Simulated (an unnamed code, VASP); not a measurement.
# One calculation of RuS2, two programs

INCAR

```
SYSTEM = RuS2
  ALGO = Normal
  EDIFF = 1E-6
  ENCUT = 520
  GGA = PE
  ISIF = 2
  ISMEAR = 0
  ISPIN = 2
  LASPH = .True.
  LCHARG = .True.
  LELF = .True.
  LMAXMIX = 4
  LORBIT = 11
  LREAL = .False.
  LVHAR = .True.
  LWAVE = .False.
  MAGMOM = 1 1 0 0 0 0
  NBANDS = 39
  NELM = 150
  PREC = Accurate
  SIGMA = 0.1
```

The input KPOINTS:

```
k-points
0
Gamma
  4 4 4
  0 0 0
```

POSCAR

```
RuS2
1.0
    4.5622689412      0.0000000000      0.0000000000
    0.0000000000      4.5622689412      0.0000000000
    0.0000000000      0.0000000000      4.5622689412
Ru S
2 4
Direct
    0.0000000000      0.0000000000      0.0000000000
    0.5000000000      0.5000000000      0.5000000000
    0.2500000000      0.2500000000      0.2500000000
    0.2500000000      0.7500000000      0.7500000000
    0.7500000000      0.7500000000      0.2500000000
    0.7500000000      0.2500000000      0.7500000000
```

Input for the unnamed code:

```yaml
crystal:
  lattice:
    - [4.5622689412, 0.0, 0.0]
    - [0.0, 4.5622689412, 0.0]
    - [0.0, 0.0, 4.5622689412]
  atoms:
    - { symbol: Ru, position: [0.0, 0.0, 0.0], spin: 1.0 }
    - { symbol: Ru, position: [0.5, 0.5, 0.5], spin: 1.0 }
    - { symbol: S, position: [0.25, 0.25, 0.25] }
    - { symbol: S, position: [0.25, 0.75, 0.75] }
    - { symbol: S, position: [0.75, 0.75, 0.25] }
    - { symbol: S, position: [0.75, 0.25, 0.75] }
basis:
  ecutwfc: 420
kpoints:
  mp_grid: { grid: [4, 4, 4] }
hamiltonian:
  xc: pbe
scf:
  occupations: { method: gaussian, width: 0.1 }
  lower_state_search: "off"
output:
  forces: true
  stress: true
  eigenvalues: true
  populations: true
magnetization:
  spin_polarized: true
```

Alike in both runs: task single point; functional PBE; k mesh 4 × 4 × 4; occupations gaussian, width 0.1 eV; collinear spin.

|  | VASP | unnamed code |
| --- | --- | --- |
| version | VASP 6.6.1 | unnamed code |
| potentials or method | VASP PAW PBE potentials, release 64 (Ru_pv, S) | scalar-relativistic, plane waves, PAW |
| plane-wave cutoff (eV) | 520 | 420 |
| valence electrons in the cell | 52 | 56 |

```tsv
	VASP	unnamed code	unnamed code less VASP
gap on the k mesh at the Fermi level (eV)	none	none	-
net moment per atom (μB)	0.00	0.00	0.000
```

A gap of «none» marks a metal or a gap that the smearing closes. VASP's potentials hold 52 valence electrons a cell and the unnamed code's 56, so a difference there can come from the potentials and not from the codes. The unnamed code's warnings: seeded moment not kept.

Cost of the runs:

|  | unnamed code | VASP |
| --- | --- | --- |
| wall time | 4.9 s | not given |
| run on | 1 thread | 1 core |
| processor | AMD EPYC 7B13 (Zen 3) | Intel Xeon Platinum 8259CL (Skylake/Cascade Lake) |
| launch command | `dft run input.yaml --threads 1 --pin off --max-ram 2560MiB --backend cpu --events-out ev --progress --plain --runs-dir out` | `mpirun -np 1 vasp_std > vasp.out` |

Each time is that of a single run on a shared host, so it is rough. A run may also have computed things that aren't shown. The unnamed code was a development build.
